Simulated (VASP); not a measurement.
# Ba4Ge3S9Cl2 (P6_3) in VASP: single point with PBE

Aim: the single point of Ba4Ge3S9Cl2 with PBE.

Program: VASP 6.6.1. These are calculated values, not measurements. Logs are shortened: lines on timing, memory, paths and dates and some standing lists are left out, and cuts for length are marked.

## (1) The cell of the first run

Symmetry: P6_3, No. 173, hexagonal system. The conventional cell has a = 9.820 Å, b = 9.820 Å, c = 12.054 Å, α = 90.00°, β = 90.00°, γ = 120.00°. Ba (site symmetry 1) has 2 Cl at 2.96 to 3.08 Å and 7 S at 3.19 to 3.92 Å and 4 Ge at 4.02 to 4.14 Å within 4.2 Å. Within 4.1 Å of Ba (site symmetry 3) lie 1 Cl at 3.13 Å and 9 S at 3.16 to 4.08 Å. Ge (site symmetry 1) has 4 S at 2.18 to 2.29 Å within 2.9 Å. Within 2.9 Å of S (site symmetry 1) lie 1 Ge at 2.19 Å. S (site symmetry 1) has 1 Ge at 2.18 Å within 2.9 Å. Within 3.0 Å of S (site symmetry 1) lie 2 Ge at 2.29 Å. Cl (site symmetry 3) has 4 Ba at 3.08 to 3.13 Å and 6 S at 3.82 to 3.91 Å and 3 Ge at 4.17 Å within 4.2 Å. Within 4.0 Å of Cl (site symmetry 3) lie 3 Ba at 2.96 Å and 6 S at 3.85 to 3.92 Å.

## (2) Single point, PBE

Input file INCAR:

```
SYSTEM = Ba4Ge3S9Cl2
  PREC = Accurate
  ENCUT = 520
  EDIFF = 1E-7
  ISMEAR = -1
  SIGMA = 0.02
  LREAL = Auto
  LASPH = .True.
  NELM = 100
  ALGO = Normal
  ISIF = 2
  LWAVE = .False.
  LCHARG = .True.
  GGA = PE
  LELF = .True.
  LVHAR = .True.
  NBANDS = 174
  LUSENCCL = .False.
```

Input file KPOINTS:

```
regular mesh
0
Gamma
  4 4 3
  0 0 0
```

Input file POSCAR:

```
Ba4Ge3S9Cl2
1.0
    9.8200000000      0.0000000000      0.0000000000
   -4.9100000000      8.5043694652      0.0000000000
    0.0000000000      0.0000000000     12.0544000000
Ba Ge S Cl
8 6 18 4
Direct
    0.6708672736      0.9238075829      0.0250291460
    0.7470596907      0.6708672736      0.5250291460
    0.0761924171      0.7470596907      0.0250291460
    0.3291327264      0.0761924171      0.5250291460
    0.2529403093      0.3291327264      0.0250291460
    0.9238075829      0.2529403093      0.5250291460
    0.6666666667      0.3333333333      0.2078762816
    0.3333333333      0.6666666667      0.7078762816
    0.8864047132      0.3323166986      0.8574454540
    0.5540880147      0.8864047132      0.3574454540
    0.6676833014      0.5540880147      0.8574454540
    0.1135952868      0.6676833014      0.3574454540
    0.4459119853      0.1135952868      0.8574454540
    0.3323166986      0.4459119853      0.3574454540
    0.9173420862      0.3399802751      0.0374535076
    0.5773618111      0.9173420862      0.5374535076
    0.6600197249      0.5773618111      0.0374535076
    0.0826579138      0.6600197249      0.5374535076
    0.4226381889      0.0826579138      0.0374535076
    0.3399802751      0.4226381889      0.5374535076
    0.7533871465      0.0721967979      0.2681704159
    0.6811903486      0.7533871465      0.7681704159
    0.9278032021      0.6811903486      0.2681704159
    0.2466128535      0.9278032021      0.7681704159
    0.3188096514      0.2466128535      0.2681704159
    0.0721967979      0.3188096514      0.7681704159
    0.6653650992      0.1139071518      0.7938197321
    0.5514579474      0.6653650992      0.2938197321
    0.8860928482      0.5514579474      0.7938197321
    0.3346349008      0.8860928482      0.2938197321
    0.4485420526      0.3346349008      0.7938197321
    0.1139071518      0.4485420526      0.2938197321
    0.3333333333      0.6666666667      0.9677706714
    0.6666666667      0.3333333333      0.4677706714
    0.0000000000      0.0000000000     -0.0081317199
    0.0000000000      0.0000000000      0.4918682801
```

Potentials or basis: VASP PAW PBE potentials, release 64 (Ba_sv, Ge_d, S, Cl).

On the command line:

```sh
$ cat potpaw_PBE.64/Ba_sv/POTCAR potpaw_PBE.64/Ge_d/POTCAR potpaw_PBE.64/S/POTCAR potpaw_PBE.64/Cl/POTCAR > POTCAR
$ mpirun -np 1 vasp_std > vasp.out
```

OUTCAR:

```text
SYSTEM = Ba4Ge3S9Cl2
   PREC = Accurate
   ENCUT = 520
   EDIFF = 1E-7
   ISMEAR = -1
   LREAL = Auto
   LASPH = .True.
   NELM = 100
   ISIF = 2
   GGA = PE

 ion  position               nearest neighbor table
   1  0.671  0.924  0.025-  35 2.96  33 3.08  21 3.19  17 3.35  27 3.37  19 3.49  22 3.55  15 3.56
                             7 4.60
   2  0.747  0.671  0.525-  36 2.96  34 3.08  22 3.19  18 3.35  28 3.37  20 3.49  23 3.55  16 3.56
                             8 4.60
   3  0.076  0.747  0.025-  35 2.96  33 3.08  23 3.19  19 3.35  29 3.37  15 3.49  24 3.55  17 3.56
                             7 4.60
   4  0.329  0.076  0.525-  36 2.96  34 3.08  24 3.19  20 3.35  30 3.37  16 3.49  25 3.55  18 3.56
                             8 4.60
   5  0.253  0.329  0.025-  35 2.96  33 3.08  25 3.19  15 3.35  31 3.37  17 3.49  26 3.55  19 3.56
                             7 4.60
   6  0.924  0.253  0.525-  36 2.96  34 3.08  26 3.19  16 3.35  32 3.37  18 3.49  21 3.55  20 3.56
                             8 4.60
   7  0.667  0.333  0.208-  34 3.13  21 3.16  23 3.16  25 3.16  15 3.18  19 3.18  17 3.18   1 4.60
                             3 4.60   5 4.60
   8  0.333  0.667  0.708-  33 3.13  24 3.16  26 3.16  22 3.16  18 3.18  16 3.18  20 3.18   4 4.60
                             6 4.60   2 4.60
   9  0.886  0.332  0.857-  26 2.18  15 2.19  29 2.29  27 2.29
[... 13 lines left out ...]
  23  0.928  0.681  0.268-  12 2.18   7 3.16   3 3.19   2 3.55
  24  0.247  0.928  0.768-  13 2.18   8 3.16   4 3.19   3 3.55
  25  0.319  0.247  0.268-  14 2.18   7 3.16   5 3.19   4 3.55
  26  0.072  0.319  0.768-   9 2.18   8 3.16   6 3.19   5 3.55
  27  0.665  0.114  0.794-  13 2.29   9 2.29   1 3.37
  28  0.551  0.665  0.294-  14 2.29  10 2.29   2 3.37
  29  0.886  0.551  0.794-   9 2.29  11 2.29   3 3.37
  30  0.335  0.886  0.294-  10 2.29  12 2.29   4 3.37
  31  0.449  0.335  0.794-  11 2.29  13 2.29   5 3.37
  32  0.114  0.449  0.294-  12 2.29  14 2.29   6 3.37
  33  0.333  0.667  0.968-   3 3.08   1 3.08   5 3.08   8 3.13
  34  0.667  0.333  0.468-   6 3.08   4 3.08   2 3.08   7 3.13
  35  0.000  0.000  0.992-   1 2.96   3 2.96   5 2.96
  36  0.000  0.000  0.492-   4 2.96   6 2.96   2 2.96

  LATTYP: Found a hexagonal cell.
 ALAT       =     9.8200000000
 C/A-ratio  =     1.2275356415

  Lattice vectors:

 A1 = (   9.8200000000,   0.0000000000,   0.0000000000)
 A2 = (  -4.9100000000,   8.5043694652,   0.0000000000)
 A3 = (   0.0000000000,   0.0000000000,  12.0544000000)

Analysis of symmetry for initial positions (statically):
=====================================================================
 Subroutine PRICEL returns:
 Original cell was already a primitive cell.

 Routine SETGRP: Setting up the symmetry group for a
 hexagonal supercell.

 Subroutine GETGRP returns: Found  6 space group operations
 (whereof  3 operations were pure point group operations)
 out of a pool of 24 trial point group operations.

The static configuration has the point symmetry C_3 .
 The point group associated with its full space group is C_6 .

Analysis of symmetry for dynamics (positions and initial velocities):
=====================================================================
 Subroutine PRICEL returns:
 Original cell was already a primitive cell.

 Routine SETGRP: Setting up the symmetry group for a
 hexagonal supercell.

 Subroutine GETGRP returns: Found  6 space group operations
 (whereof  3 operations were pure point group operations)
 out of a pool of 24 trial point group operations.

The dynamic configuration has the point symmetry C_3 .
 The point group associated with its full space group is C_6 .

 Subroutine INISYM returns: Found  6 space group operations
 (whereof  3 operations are pure point group operations),
 and found     1 'primitive' translations

----------------------------------------------------------------------------------------

                                     Primitive cell

  volume of cell :    1006.6980

  direct lattice vectors                    reciprocal lattice vectors
     9.820000000  0.000000000  0.000000000     0.101832994  0.058793306 -0.000000000
    -4.910000000  8.504369465  0.000000000     0.000000000  0.117586613  0.000000000
     0.000000000  0.000000000 12.054400000     0.000000000 -0.000000000  0.082957260

  length of vectors
     9.820000000  9.820000000 12.054400000     0.117586613  0.117586613  0.082957260

  position of ions in fractional coordinates (direct lattice)
     0.670867274  0.923807583  0.025029146
     0.747059691  0.670867274  0.525029146
     0.076192417  0.747059691  0.025029146
     0.329132726  0.076192417  0.525029146
     0.252940309  0.329132726  0.025029146
     0.923807583  0.252940309  0.525029146
[... 28 lines left out ...]
     0.000000000  0.000000000  0.991868280
     0.000000000  0.000000000  0.491868280

  ion indices of the primitive-cell ions
   primitive index   ion index
                 1           1
                 2           2
                 3           3
                 4           4
                 5           5
                 6           6
[... 28 lines left out ...]
                35          35
                36          36

----------------------------------------------------------------------------------------

 KPOINTS: regular mesh

Automatic generation of k-mesh.
 Grid dimensions read from file:
 generate k-points for:    4    4    3

 Generating k-lattice:

  Cartesian coordinates                     Fractional coordinates (reciprocal lattice)
     0.025458248  0.014698327 -0.000000000     0.250000000  0.000000000  0.000000000
     0.000000000  0.029396653  0.000000000     0.000000000  0.250000000  0.000000000
     0.000000000 -0.000000000  0.027652420     0.000000000  0.000000000  0.333333333

  Length of vectors
     0.029396653  0.029396653  0.027652420

  Shift w.r.t. Gamma in fractional coordinates (k-lattice)
     0.000000000  0.000000000  0.000000000

 Subroutine IBZKPT returns following result:
 ===========================================

 Found      8 irreducible k-points:

 Following reciprocal coordinates:
            Coordinates               Weight
  0.000000  0.000000  0.000000      1.000000
  0.250000  0.000000  0.000000      6.000000
  0.500000  0.000000  0.000000      3.000000
  0.250000  0.250000  0.000000      6.000000
  0.000000  0.000000  0.333333      2.000000
  0.250000  0.000000  0.333333     12.000000
  0.500000  0.000000  0.333333      6.000000
  0.250000  0.250000  0.333333     12.000000
   k-points           NKPTS =      8   k-points in BZ     NKDIM =      8   number of bands    NBANDS=    174
   number of dos      NEDOS =    301   number of ions     NIONS =     36
   total plane-waves  NPLWV = 576000
   dimension x,y,z NGX =    80 NGY =   80 NGZ =   90
   dimension x,y,z NGXF=   160 NGYF=  160 NGZF=  180
   ions per type =               8   6  18   4
   NGX,Y,Z   is equivalent  to a cutoff of  13.54, 13.54, 12.41 a.u.
   NGXF,Y,Z  is equivalent  to a cutoff of  27.09, 27.09, 24.82 a.u.
 SYSTEM =  Ba4Ge3S9Cl2
   PREC   = accura    normal or accurate (medium, high low for compatibility)
   ISTART =      0    job   : 0-new  1-cont  2-samecut
   ICHARG =      2    charge: 1-file 2-atom 10-const
   ISPIN  =      1    spin polarized calculation?
   LNONCOLLINEAR =      F non collinear calculations
   LSORBIT =      F    spin-orbit coupling
   LASPH  =      T    aspherical Exc in radial PAW
   ENCUT  =  520.0 eV  38.22 Ry    6.18 a.u.  18.26 18.26 22.41*2*pi/ulx,y,z
   NELM   =    100;   NELMIN=  2; NELMDL= -5     # of ELM steps
   EDIFF  = 0.1E-06   stopping-criterion for ELM
   LREAL  =      T    real-space projection
   EDIFFG = 0.1E-05   stopping-criterion for IOM
   NSW    =      0    number of steps for IOM
   IBRION =     -1    ionic relax: 0-MD 1-quasi-New 2-CG
   NFREE  =      0    steps in history (QN), initial steepest desc. (CG)
   ISIF   =      2    stress and relaxation
   ISYM   =      2    0-nonsym 1-usesym 2-fastsym
   POTIM  = 0.5000    time-step for ionic-motion
   TEBEG  =    0.0;   TEEND  =   0.0 temperature during run
   PSTRESS=    0.0 pullay stress
   NELECT =     300.0000    total number of electrons
   NUPDOWN=      -1.0000    fix difference up-down
   EMIN   =  10.00;   EMAX   =-10.00  energy-range for DOS
   EFERMI =   0.00;   METHOD = LEGACY
   ISMEAR =    -1;   SIGMA  =   0.02  broadening in eV -4-tet -1-fermi 0-gaus
   EFERMI_NEDOS =   21; number of points for ismear=-14 and -15
   IALGO  =     38    algorithm
   IMIX   =      4    mixing-type and parameters
     AMIX     =   0.40;   BMIX     =  1.00
     AMIX_MAG =   1.60;   BMIX_MAG =  1.00
  volume/ion in A,a.u.               =      27.96       188.71
  Fermi-wavevector in a.u.,A,eV,Ry     =   1.093492  2.066400 16.268816  1.195724
  Thomas-Fermi vector in A             =   2.229778
   LORBIT       =      0    0 simple, 1 ext, 2 COOP (PROOUT), +10 PAW based schemes
   GGA     = PE    functional components
   LHFCALC =     F    Hartree Fock is set to
   AEXX    =    0.0000 exact exchange contribution
   IVDW    =     0    specifies the selected vdW correction
   LEPSILON=     F    determine dielectric tensor
   LRPA    =     F    only Hartree local field effects (RPA)
 non-spin polarized calculation
  energy-cutoff  :      520.00
  volume of cell :     1006.70
 maximum number of plane-waves:     27177
 NGX is ok and might be reduce to    80

 number of electron     300.0000033 magnetization

 Free energy of the ion-electron system (eV)
  ---------------------------------------------------
  ext. energy  EPLUGINS =         0.00000000
  ---------------------------------------------------
  free energy    TOTEN  =      -173.40658760 eV

  energy without entropy =     -173.40658760  energy(sigma->0) =     -173.40658760

 E-fermi :   2.1346     XC(G=0):  -8.6617

 val. band max:        1.6520926445   @ k =   0.5000   0.0000   0.0000
 cond. band min:       4.1796841836   @ k =   0.0000   0.0000   0.0000
 fundamental gap:      2.5275915390
 Fermi energy:         2.1345979947

 k-point     1 :       0.0000    0.0000    0.0000
  band No.  band energies     occupation
      1     -24.5412      2.00000
      2     -24.5407      2.00000
      3     -24.5335      2.00000
      4     -24.5335      2.00000
      5     -24.5334      2.00000
      6     -24.5334      2.00000
[... 1309 lines left out ...]
    161       6.0602      0.00000
    162       6.1485      0.00000
 [bands above 162 left out]

------------------------ aborting loop because EDIFF is reached ----------------------------------------

  FORCE on cell =-STRESS in cart. coord.  units (eV):
  Direction    XX          YY          ZZ          XY          YZ          ZX
  --------------------------------------------------------------------------------------
  -------------------------------------------------------------------------------------
  Total        9.3287057      9.3287057      8.6677576     -0.0000004      0.0000000      0.0000000
  in kB       14.8467969     14.8467969     13.7948866     -0.0000006      0.0000000      0.0000000
  external PRESSURE =      14.4961602 kB  Pullay stress =       0.0000000 kB

 VOLUME and BASIS-vectors are now :
 -----------------------------------------------------------------------------
  energy-cutoff  :      520.00
  volume of cell :     1006.70
      direct lattice vectors                 reciprocal lattice vectors
     9.820000000  0.000000000  0.000000000     0.101832994  0.058793306 -0.000000000
    -4.910000000  8.504369465  0.000000000     0.000000000  0.117586613  0.000000000
     0.000000000  0.000000000 12.054400000     0.000000000 -0.000000000  0.082957260

 POSITION                                       TOTAL-FORCE (eV/Angst)
 -----------------------------------------------------------------------------------
      2.05202      7.85640      0.30171        -0.035052      0.002117      0.010361
      4.04217      5.70530      6.32891        -0.019359     -0.029297      0.010361
     -2.91985      6.35327      0.30171         0.015693     -0.031414      0.010361
      2.85798      0.64797      6.32891         0.035052     -0.002117      0.010361
      0.86783      2.79907      0.30171         0.019359      0.029297      0.010361
      7.82985      2.15110      6.32891        -0.015693      0.031414      0.010361
[... 28 lines left out ...]
      0.00000      0.00000     11.95638         0.000000      0.000000     -0.032592
      0.00000      0.00000      5.92918         0.000000      0.000000     -0.032592
 -----------------------------------------------------------------------------------
    total drift:                                0.000001      0.000002      0.012401

  FREE ENERGIE OF THE ION-ELECTRON SYSTEM (eV)
  ---------------------------------------------------
  free  energy   TOTEN  =      -173.4065876011 eV

  energy  without entropy=     -173.4065876011  energy(sigma->0) =     -173.40658760
```

It took 6.3 min on 1 × NVIDIA H100 80GB with 1 thread of Intel Xeon Platinum 8481C at 2.70GHz (Sapphire Rapids), shared host; peak memory 2.3 GiB.

Results:

* Free energy: -173.4066 eV
* Pressure: 1.4 GPa
* Largest force: 0.070 eV/Å
* Band gap on the k mesh: 2.53 eV (least direct gap 2.56 eV)

Forces in eV/Å, atoms in the order of the input:
```
Ba  -0.035  0.002  0.010
Ba  -0.019 -0.029  0.010
Ba   0.016 -0.031  0.010
Ba   0.035 -0.002  0.010
Ba   0.019  0.029  0.010
Ba  -0.016  0.031  0.010
Ba   0.000  0.000  0.018
Ba   0.000  0.000  0.018
Ge   0.027 -0.001  0.009
Ge   0.014  0.023  0.009
Ge  -0.013  0.024  0.009
Ge  -0.027  0.001  0.009
Ge  -0.014 -0.023  0.009
Ge   0.013 -0.024  0.009
S    0.003 -0.003 -0.064
S    0.004  0.001 -0.064
S    0.001  0.004 -0.064
S   -0.003  0.003 -0.064
S   -0.004 -0.001 -0.064
S   -0.001 -0.004 -0.064
S    0.001 -0.054  0.045
S    0.047 -0.026  0.045
S    0.046  0.028  0.045
S   -0.001  0.054  0.045
S   -0.047  0.026  0.045
S   -0.046 -0.028  0.045
S   -0.017  0.029  0.004
S   -0.033 -0.001  0.004
S   -0.016 -0.029  0.004
S    0.017 -0.029  0.004
S    0.033  0.001  0.004
S    0.016  0.029  0.004
Cl   0.000  0.000  0.003
Cl   0.000  0.000  0.003
Cl   0.000  0.000 -0.033
Cl   0.000  0.000 -0.033
```

Caveat: spin-orbit coupling is left out, which moves the levels of the heavy elements.
